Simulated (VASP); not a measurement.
# Cd4Si5P8 (a cell with a defect) in VASP: further runs, part 2 of 2

VASP 6.6.1. The steps go on from the part before.

## 3. Single point, PBEsol

The input, INCAR:

```
SYSTEM = Cd4Si5P8
PREC     = Accurate       ! precision mode
ENCUT    = 520            ! plane-wave cutoff, eV
EDIFF    = 1E-6           ! SCF threshold, eV
ISMEAR   = -1             ! smearing method
SIGMA    = 0.05           ! smearing width, eV
LREAL    = Auto         
LASPH    = .TRUE.         ! aspherical terms in the spheres
NELM     = 100            ! most SCF steps
ALGO     = Normal         ! electronic algorithm
ISIF     = 2              ! what is computed and relaxed
LWAVE    = .FALSE.        ! write WAVECAR
LCHARG   = .TRUE.         ! write CHGCAR
GGA      = PS             ! functional
LELF     = .TRUE.         ! ELF
LVHAR    = .TRUE.       
NBANDS   = 68             ! bands
```

The input, KPOINTS:

```
Automatic mesh
0
Gamma
  2 2 2
  0.5 0.5 0.5
```

The input, POSCAR:

```
Cd4Si5P8
1.0
    5.6447280000     -0.0000310000     -0.0000140000
   -0.0000310000      5.6447280000     -0.0000140000
   -0.0000250000     -0.0000250000     10.5006290000
Cd Si P
4 5 8
Direct
    0.9815110000      0.0303850000      0.0028990000
    0.0162090000      0.4969770000      0.2583700000
    0.5193760000      0.9831630000      0.7486470000
    0.4667570000      0.5368360000      0.5038430000
    0.9954060000      0.0053940000      0.4956890000
    0.5050750000      0.9997300000      0.2454960000
    0.5185210000      0.5176290000      0.9907670000
    0.9843470000      0.4642960000      0.7520640000
    0.9018310000      0.6633370000      0.3705780000
    0.2567340000      0.2404530000      0.1216170000
    0.2032180000      0.2671220000      0.6270160000
    0.7048110000      0.7377490000      0.1068650000
    0.7391270000      0.2117050000      0.3988450000
    0.2593390000      0.7684670000      0.3831860000
    0.2325270000      0.6966610000      0.8669910000
    0.7677510000      0.7274300000      0.6059900000
    0.7450400000      0.2825600000      0.8757740000
```

Potentials or basis: VASP PAW PBE potentials, release 64 (Cd, Si, P).

Started as:

```bash
cat potpaw_PBE.64/Cd/POTCAR potpaw_PBE.64/Si/POTCAR potpaw_PBE.64/P/POTCAR > POTCAR
mpirun -np 1 vasp_std > vasp.out
```

OUTCAR:

```text
SYSTEM = Cd4Si5P8
   PREC = Accurate
   ENCUT = 520
   EDIFF = 1E-6
   ISMEAR = -1
   LREAL = Auto
   LASPH = .TRUE.
   NELM = 100
   ISIF = 2
   GGA = PS

 ion  position               nearest neighbor table
   1  0.982  0.030  0.003-  10 2.32  17 2.36  12 2.52  15 2.76   3 3.74   2 3.76
   2  0.016  0.497  0.258-   9 1.64  14 2.44  10 2.45  13 2.69  12 2.73   4 3.63   1 3.76
   3  0.519  0.983  0.749-  17 2.50  16 2.51  15 2.60  11 2.72   4 3.61   1 3.74
   4  0.467  0.537  0.504-  14 2.16  16 2.28  11 2.49  13 2.64   9 2.92   3 3.61   2 3.63
   5  0.995  0.005  0.496-  13 2.12  14 2.32  16 2.34  11 2.34   9 2.39
   6  0.505  1.000  0.245-  10 2.35  12 2.36  14 2.39  13 2.40
   7  0.519  0.518  0.991-  12 2.03  17 2.20  15 2.31  10 2.55
   8  0.984  0.464  0.752-  11 2.12  17 2.14  15 2.27  16 2.46
   9  0.902  0.663  0.371-   2 1.64  14 2.11   5 2.39  16 2.61  13 2.73   4 2.92  12 3.01
  10  0.257  0.240  0.122-   1 2.32   6 2.35   2 2.45   7 2.55
  11  0.203  0.267  0.627-   8 2.12   5 2.34   4 2.49   3 2.72
  12  0.705  0.738  0.107-   7 2.03   6 2.36   1 2.52   2 2.73   9 3.01
  13  0.739  0.212  0.399-   5 2.12   6 2.40   4 2.64   2 2.69   9 2.73
  14  0.259  0.768  0.383-   9 2.11   4 2.16   5 2.32   6 2.39   2 2.44
  15  0.233  0.697  0.867-   8 2.27   7 2.31   3 2.60   1 2.76
  16  0.768  0.727  0.606-   4 2.28   5 2.34   8 2.46   3 2.51   9 2.61
  17  0.745  0.283  0.876-   8 2.14   7 2.20   1 2.36   3 2.50

 -----------------------------------------------------------------------------
|                                                                             |
|           W    W    AA    RRRRR   N    N  II  N    N   GGGG   !!!           |
|           W    W   A  A   R    R  NN   N  II  NN   N  G    G  !!!           |
|           W    W  A    A  R    R  N N  N  II  N N  N  G       !!!           |
|           W WW W  AAAAAA  RRRRR   N  N N  II  N  N N  G  GGG   !            |
|           WW  WW  A    A  R   R   N   NN  II  N   NN  G    G                |
|           W    W  A    A  R    R  N    N  II  N    N   GGGG   !!!           |
|                                                                             |
|     The distance between some ions is very small. Please check the          |
|     nearest-neighbor list in the OUTCAR file.                               |
|     I HOPE YOU KNOW WHAT YOU ARE DOING!                                     |
|                                                                             |
[... 182 lines left out ...]
 maximum number of plane-waves:      9016
 NGX is ok and might be reduce to    42

 number of electron     108.0000001 magnetization

 Free energy of the ion-electron system (eV)
  ---------------------------------------------------
  ext. energy  EPLUGINS =         0.00000000
  ---------------------------------------------------
  free energy    TOTEN  =       -66.62725700 eV

  energy without entropy =      -66.57104087  energy(sigma->0) =      -66.59914893

 E-fermi :   5.8781     XC(G=0): -10.0835

 val. band max:        5.8202609499   @ k =  -0.2500  -0.2500   0.2500
 cond. band min:       5.8867940728   @ k =   0.2500   0.2500   0.2500
 fundamental gap:      0.0665331229
 Fermi energy:         5.8781447044

 k-point     1 :       0.2500    0.2500    0.2500
  band No.  band energies     occupation
      1      -9.2328      2.00000
      2      -8.1434      2.00000
      3      -7.6590      2.00000
      4      -7.4862      2.00000
      5      -6.9984      2.00000
      6      -6.7656      2.00000
[... 265 lines left out ...]
     65       8.3731      0.00000
     66       8.6726      0.00000
 [bands above 66 left out]

------------------------ aborting loop because EDIFF is reached ----------------------------------------

  FORCE on cell =-STRESS in cart. coord.  units (eV):
  Direction    XX          YY          ZZ          XY          YZ          ZX
  --------------------------------------------------------------------------------------
  -------------------------------------------------------------------------------------
  Total       26.6523602     32.5650054     42.1774200     -9.5389694     26.2474860     -6.1247523
  in kB      127.6276883    155.9410243    201.9711036    -45.6783788    125.6889044    -29.3290338
  external PRESSURE =     161.8466054 kB  Pullay stress =       0.0000000 kB

 VOLUME and BASIS-vectors are now :
 -----------------------------------------------------------------------------
  energy-cutoff  :      520.00
  volume of cell :      334.58
      direct lattice vectors                 reciprocal lattice vectors
     5.644728000 -0.000031000 -0.000014000     0.177156455  0.000000973  0.000000422
    -0.000031000  5.644728000 -0.000014000     0.000000973  0.177156455  0.000000422
    -0.000025000 -0.000025000 10.500629000     0.000000236  0.000000236  0.095232390

 POSITION                                       TOTAL-FORCE (eV/Angst)
 -----------------------------------------------------------------------------------
      5.54036      0.17148      0.03043         0.184997     -1.991392     -0.618348
      0.09147      2.80529      2.71304        12.058679    -19.749014    -24.913753
      2.93169      5.54965      7.86124        -0.873686      0.165228     -0.013932
      2.63469      3.03027      5.29065         0.541458     -3.494119      1.350472
      5.61878      0.03040      5.20503         0.885927     -0.236735      1.592957
      2.85097      5.64318      2.57784        -0.270829      0.008401      0.367940
[... 9 lines left out ...]
      4.33371      4.10611      6.36326         3.253741      0.877025      2.245305
      4.20552      1.59493      9.19616        -1.217781     -0.242871     -0.236077
 -----------------------------------------------------------------------------------
    total drift:                                0.004217     -0.003723      0.007577

  FREE ENERGIE OF THE ION-ELECTRON SYSTEM (eV)
  ---------------------------------------------------
  free  energy   TOTEN  =       -66.6272569990 eV

  energy  without entropy=      -66.5710408673  energy(sigma->0) =      -66.59914893
```

OSZICAR:

```text
N       E                     dE             d eps       ncg     rms          rms(c)
DAV:   1     0.612732697725E+03    0.61273E+03   -0.49067E+04   544   0.142E+03
DAV:   2    -0.257501483448E+02   -0.63848E+03   -0.61153E+03   592   0.314E+02
DAV:   3    -0.703851142521E+02   -0.44635E+02   -0.43923E+02   672   0.792E+01
DAV:   4    -0.712374449754E+02   -0.85233E+00   -0.84749E+00   656   0.102E+01
DAV:   5    -0.712545196287E+02   -0.17075E-01   -0.17053E-01   648   0.144E+00    0.275E+01
DAV:   6    -0.669235780006E+02    0.43309E+01   -0.10091E+01   672   0.283E+01    0.190E+01
DAV:   7    -0.667019158716E+02    0.22166E+00   -0.65028E+00   616   0.927E+00    0.595E+00
DAV:   8    -0.666321100025E+02    0.69806E-01   -0.90322E-01   608   0.732E+00    0.241E+00
DAV:   9    -0.666298322633E+02    0.22777E-02   -0.72296E-02   624   0.229E+00    0.767E-01
DAV:  10    -0.666276717253E+02    0.21605E-02   -0.11612E-02   616   0.360E-01    0.258E-01
DAV:  11    -0.666272141482E+02    0.45758E-03   -0.39935E-03   656   0.473E-01    0.926E-02
DAV:  12    -0.666272406381E+02   -0.26490E-04   -0.87478E-04   608   0.165E-01    0.720E-02
DAV:  13    -0.666272572941E+02   -0.16656E-04   -0.84527E-05   608   0.743E-02    0.376E-02
DAV:  14    -0.666272561778E+02    0.11163E-05   -0.22416E-05   616   0.450E-02    0.261E-02
DAV:  15    -0.666272569990E+02   -0.82120E-06   -0.36713E-06   488   0.791E-03
   1 F= -.66627257E+02 E0= -.66599149E+02  d E =-.562161E-01
```

Wall time 3 min (1 thread of Intel Xeon 8481C, shared host); peak memory 0.37 GiB.

Results:

```yaml
Free_energy: -66.6273 eV
Pressure: 16.2 GPa
Largest_force: 34.002 eV/Å
Band_gap_on_the_k_mesh: zero (bands 54 and 55 overlap by 0.09 eV)
```

Forces in eV/Å, atoms in the order of the input:
```
Cd    0.185  -1.991  -0.618
Cd   12.059 -19.749 -24.914
Cd   -0.874   0.165  -0.014
Cd    0.541  -3.494   1.350
Si    0.886  -0.237   1.593
Si   -0.271   0.008   0.368
Si   -3.267  -1.777  -1.264
Si   -0.095   2.533  -0.449
Si  -15.589  17.904  23.622
P     3.142   0.727   0.325
P     0.673  -2.028  -0.519
P     1.126   1.955   1.948
P    -1.580   0.509  -2.059
P     0.884   4.427  -1.796
P     0.145   0.414   0.417
P     3.254   0.877   2.245
P    -1.218  -0.243  -0.236
```

Stress tensor (GPa, compression positive):
```
12.76 -4.57 -2.93
-4.57 15.59 12.57
-2.93 12.57 20.20
```

Levels at points of the mesh, in eV from the Fermi level:
```csv
k point,band 51,band 52,band 53,band 54,band 55,band 56,band 57,band 58
"(0.25, 0.25, 0.25)",-1.87,-1.57,-1.07,0.01,0.24,0.48,0.61,0.97
```

Caveat: the k points lie up to 0.56 Å⁻¹ apart; atoms lie so close that the PAW spheres overlap strongly, which falsifies energies and pressures; the PAW data sets were made with another functional, which shifts forces and pressure a little.

## 4. Single point, PBEsol

The input, INCAR:

```
PREC = Accurate ; ENCUT = 520
EDIFF = 1E-7 ; ISMEAR = 0
SIGMA = 0.05 ; LREAL = Auto
LASPH = T ; NELM = 100
ALGO = Normal ; ISIF = 2
LWAVE = F ; LCHARG = F
GGA = PS ; NBANDS = 68
```

KPOINTS is that of step 3.

POSCAR is that of step 3.

Started as:

```bash
cat potpaw_PBE.64/Cd/POTCAR potpaw_PBE.64/Si/POTCAR potpaw_PBE.64/P/POTCAR > POTCAR
mpirun -np 1 vasp_std > vasp.out
```

Run time: 3 min. Hardware: 1 thread of Intel Xeon 8481C, shared host; peak memory 0.37 GiB.

Results (log left out):

* Free energy: -66.6007 eV
* Pressure: 16.2 GPa
* Largest force: 34.006 eV/Å
* Band gap on the k mesh: zero (bands 54 and 55 overlap by 0.08 eV)

Forces in eV/Å, atoms in the order of the input:
```
Cd    0.186  -1.989  -0.619
Cd   12.062 -19.753 -24.915
Cd   -0.871   0.167  -0.013
Cd    0.561  -3.483   1.366
Si    0.866  -0.262   1.593
Si   -0.281   0.010   0.371
Si   -3.259  -1.751  -1.253
Si   -0.106   2.533  -0.442
Si  -15.639  17.881  23.636
P     3.139   0.722   0.327
P     0.692  -2.036  -0.506
P     1.099   1.955   1.914
P    -1.548   0.521  -2.060
P     0.907   4.453  -1.826
P     0.150   0.410   0.414
P     3.259   0.872   2.256
P    -1.217  -0.250  -0.242
```

Stress tensor (GPa, compression positive):
```
12.71 -4.51 -2.90
-4.51 15.63 12.50
-2.90 12.50 20.16
```

Levels at points of the mesh, in eV from the Fermi level:
| k point | band 52 | band 53 | band 54 | band 55 | band 56 | band 57 |
| --- | --- | --- | --- | --- | --- | --- |
| (0.25, 0.25, 0.25) | -1.55 | -1.05 | 0.03 | 0.26 | 0.50 | 0.64 |

Caveat: the k points lie up to 0.56 Å⁻¹ apart; atoms lie so close that the PAW spheres overlap strongly, which falsifies energies and pressures; the PAW data sets were made with another functional, which shifts forces and pressure a little.

## 5. The runs side by side

```tsv
k mesh	smearing	gap on the mesh (eV)	pressure (GPa)	largest force (eV/Å)
1 × 1 × 2	fermi-dirac 0.05 eV	0.23	15.4	33.65
2 × 2 × 2, shifted	fermi-dirac 0.05 eV	none	16.2	34.00
2 × 2 × 2, shifted	gaussian 0.05 eV	none	16.2	34.01
```

Alike in all rows: task single point; level PBEsol; potentials or basis VASP PAW PBE potentials, release 64 (Cd, Si, P); no spin polarisation; cell as given; cutoff (eV) 520.

Caveats: all runs use coarse meshes; atoms lie so close that the PAW spheres overlap strongly, which falsifies energies and pressures; the PAW data sets were made with another functional, which shifts forces and pressure a little.

Absolute energies hang on the potentials; compare differences alone.

The gap in the log of VASP goes by the Fermi energy; the results here count the filled bands.